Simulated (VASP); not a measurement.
Write the native input for VASP 6.6.1 that does the following.

* Task: G0W0 quasiparticle levels
* Functional: PBE
* Potentials or basis: VASP PAW PBE potentials, release 64 (Ga_d_GW, As_GW)
* Cutoff: 500 eV
* k mesh: 4 × 4 × 4
* Occupations: gaussian, width 0.01 eV
* Spin: no spin polarisation
* Dipole correction: no
* GW scheme: G0W0
* GW iterations: 1
* Cutoff of the response function: 150
* Frequency points: 96
* Empty bands: 178
* Further INCAR settings: ALGO = EVGW0; EDIFF = 1e-08; NBANDS = 187

GaAs:

```
Ga As
1.0
     0.11009    2.82985    2.82985
     2.82985    0.11009    2.82985
     2.82985    2.82985    0.11009
Ga As
1 1
Cartesian
  0.0163 0.0163 0.0163
  1.4261 1.4261 1.4261
```

One way to write it, as run:

POSCAR

```
GaAs
1.0
    0.1100864723      2.8298481639      2.8298481639
    2.8298481639      0.1100864723      2.8298481639
    2.8298481639      2.8298481639      0.1100864723
Ga As
1 1
Direct
    0.0028271309      0.0028271309      0.0028271309
    0.2471728691      0.2471728691      0.2471728691
```

INCAR.step1

```
PREC = Accurate
ENCUT = 500
EDIFF = 1E-8
ISMEAR = 0
SIGMA = 0.01
LREAL = False
LASPH = True
NELM = 80
ALGO = Normal
LWAVE = True
LCHARG = False
GGA = PE
```

INCAR.step2

```
PREC = Accurate
ENCUT = 500
EDIFF = 1E-8
ISMEAR = 0
SIGMA = 0.01
LREAL = False
LASPH = True
NELM = 1
ALGO = Exact
LWAVE = True
LCHARG = False
GGA = PE
NBANDS = 187
LOPTICS = True
ISTART = 1
```

INCAR.step3

```
PREC = Accurate
ENCUT = 500
EDIFF = 1E-8
ISMEAR = 0
SIGMA = 0.01
LREAL = False
LASPH = True
ALGO = EVGW0
LWAVE = False
LCHARG = False
GGA = PE
NELMGW = 1
NBANDS = 187
ENCUTGW = 150.0
NOMEGA = 96
PRECFOCK = Fast
ISTART = 1
NBANDSGW = 17
OMEGAMAX = 20
```

KPOINTS

```
Automatic mesh
0
Gamma
  4 4 4
```

Potentials or basis: VASP PAW PBE potentials, release 64 (Ga_d_GW, As_GW).

Launch:

```sh
$ cat potpaw_PBE.64/Ga_d_GW/POTCAR potpaw_PBE.64/As_GW/POTCAR > POTCAR
$ cp INCAR.step1 INCAR
$ mpirun -np 1 vasp_std > vasp.out
$ cp INCAR.step2 INCAR
$ mpirun -np 1 vasp_std > vasp.out
$ cp INCAR.step3 INCAR
$ mpirun -np 1 vasp_std > vasp.out
```

It gave:

| Quantity | Value |
| --- | --- |
| Quasiparticle gap | 1.28 eV |
| Least direct quasiparticle gap | 1.47 eV |
| Band gap of the starting levels on the mesh | 0.58 eV |
| Least direct gap of the starting levels on the mesh | 0.58 eV |

Caveat: the k points lie up to 0.50 Å⁻¹ apart; bands, screening cutoff and mesh are small and nothing is extrapolated, so the quasiparticle values aren't converged.

Run time: 11 min on 1 thread of AMD EPYC 7R43 64-Core Processor (Zen 3), on a shared host, peak memory 0.5 GiB.
